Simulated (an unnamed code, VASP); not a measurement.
**ZnGeAs2 in VASP and in the unnamed code**

File INCAR:

```
  PREC = Accurate
  ENCUT = 500
  EDIFF = 1E-6
  ISMEAR = -1
  SIGMA = 0.02
  LREAL = False
  LASPH = True
  NELM = 120
  ALGO = Normal
  ISIF = 2
  LWAVE = False
  LCHARG = False
  GGA = PS
  NBANDS = 26
  GGA_COMPAT = False
```

File KPOINTS:

```
Automatic mesh
0
Gamma
  6 6 5
```

File POSCAR:

```
ZnGeAs2
1.0
    4.0455380000      0.0000000000      0.0000000000
    0.0000000000      4.0455380000      0.0000000000
    0.0000000000      0.0000000000      5.7516540000
As Ge Zn
2 1 1
Direct
    0.0000000000      0.5000000000      0.2425010000
    0.5000000000      0.0000000000      0.7574990000
    0.0000000000      0.0000000000      0.5000000000
    0.5000000000      0.5000000000      0.0000000000
```

Input for the unnamed code:

```yaml
crystal:
  lattice:
    - [4.045538, 0.0, 0.0]
    - [0.0, 4.045538, 0.0]
    - [0.0, 0.0, 5.751654]
  atoms:
    - { symbol: As, position: [0.0, 0.5, 0.242501] }
    - { symbol: As, position: [0.5, 0.0, 0.757499] }
    - { symbol: Ge, position: [0.0, 0.0, 0.5] }
    - { symbol: Zn, position: [0.5, 0.5, 0.0] }
hamiltonian:
  xc: pbesol
kpoints:
  mp_grid: { grid: [6, 6, 5] }
scf:
  occupations: { method: fermi_dirac, width: 0.02 }
  convergence: { dr2_threshold: 1.0e-11 }
basis:
  ecutwfc: 600
output:
  forces: true
```

Alike in both runs: task single point; functional PBEsol; k mesh 6 × 6 × 5; occupations fermi-dirac, width 0.02 eV; no spin polarisation.

|  | VASP | unnamed code |
| --- | --- | --- |
| version | VASP 6.6.1 | unnamed code |
| potentials or method | VASP PAW PBE potentials, release 64 (As, Ge_d, Zn) | scalar-relativistic, plane waves, PAW |
| plane-wave cutoff (eV) | 500 | 600 |
| valence electrons in the cell | 36 | 56 |

```tsv
	VASP	unnamed code	unnamed code less VASP
rms of the force components (eV/Å)	0.015	0.016	+0.0009
```

VASP's potentials were made for PBE, not for PBEsol. Atom by atom the forces differ by 0.001 eV/Å (rms over components). VASP's potentials hold 36 valence electrons a cell and the unnamed code's 56, so a difference there can come from the potentials and not from the codes.

How long it took:

|  | VASP | unnamed code |
| --- | --- | --- |
| wall time | not given | 17 s |
| run on | 1 core | 2 threads |
| processor | Intel Xeon Platinum 8488C (Sapphire Rapids) | Arm Neoverse N1 |
| launch command | `mpirun -np 1 vasp_std > vasp.out` | `dft run input.yaml --threads 2 --pin off --max-ram 6144MiB --backend cpu --events-out ev --progress --plain --runs-dir out` |

Each time is that of a single run on a host shared with other jobs, which can slow it. A run may also have computed things that aren't shown. The unnamed code was a development build.
